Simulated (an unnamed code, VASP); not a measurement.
One calculation of AlGa3N4, two programs

```
Al Ga N
1.0
     5.84428    0.02952    0.00725
     0.02952    5.83282    0.12971
     0.00725    0.12971    5.86217
Al Ga N
2 6 8
Direct
  0.82460 0.38321 0.52109
  0.12264 0.09459 0.33107
  0.39102 0.22353 0.83498
  0.58582 0.98132 0.39629
  0.27319 0.76489 0.73118
  0.89030 0.05956 0.98768
  0.37388 0.52467 0.22885
  0.94539 0.57805 0.05264
  0.69394 0.69246 0.90025
  0.33662 0.95105 0.53443
  0.90165 0.89604 0.26876
  0.21374 0.17217 0.05098
  0.70937 0.19133 0.78436
  0.51571 0.72221 0.01417
  0.18453 0.42805 0.54649
  0.72607 0.37994 0.27700
```

Alike in both runs: task single point; functional PBEsol; k mesh 3 × 3 × 3; occupations fermi-dirac, width 0.3275 eV; no spin polarisation.

|  | VASP | unnamed code |
| --- | --- | --- |
| version | VASP 6.6.1 | unnamed code |
| potentials or method | VASP PAW PBE potentials, release 64 (Al, Ga_d, N) | scalar-relativistic, plane waves, PAW |
| plane-wave cutoff (eV) | 520 | 420 |
| valence electrons in the cell | 124 | 124 |

```csv
,VASP,unnamed code,unnamed code less VASP
gap on the k mesh at the Fermi level (eV),none,none,-
rms of the force components (eV/Å),3.400,3.410,+0.0102
```

VASP's potentials were made for PBE, not for PBEsol. Atom by atom the forces differ by 0.084 eV/Å (rms over components). A gap of «none» marks a metal or a gap that the smearing closes.

Noted on VASP's run: the standard files for N, O and F lose accuracy on very short bonds.

Run times:

|  | VASP | unnamed code |
| --- | --- | --- |
| wall time | not given | 16 s |
| run on | 1 core | 2 threads |
| processor | AMD EPYC 7R13 | AMD EPYC 7R13 (Zen 3) |
| launch command | `mpirun -np 1 vasp_std > vasp.out` | `dft run input.yaml --threads 2 --pin off --max-ram 5120MiB --backend cpu --events-out ev --progress --plain --runs-dir out` |

Each run was timed once on a host shared with other jobs, which can slow it. A run may also have computed things that aren't shown. The unnamed code was a development build.
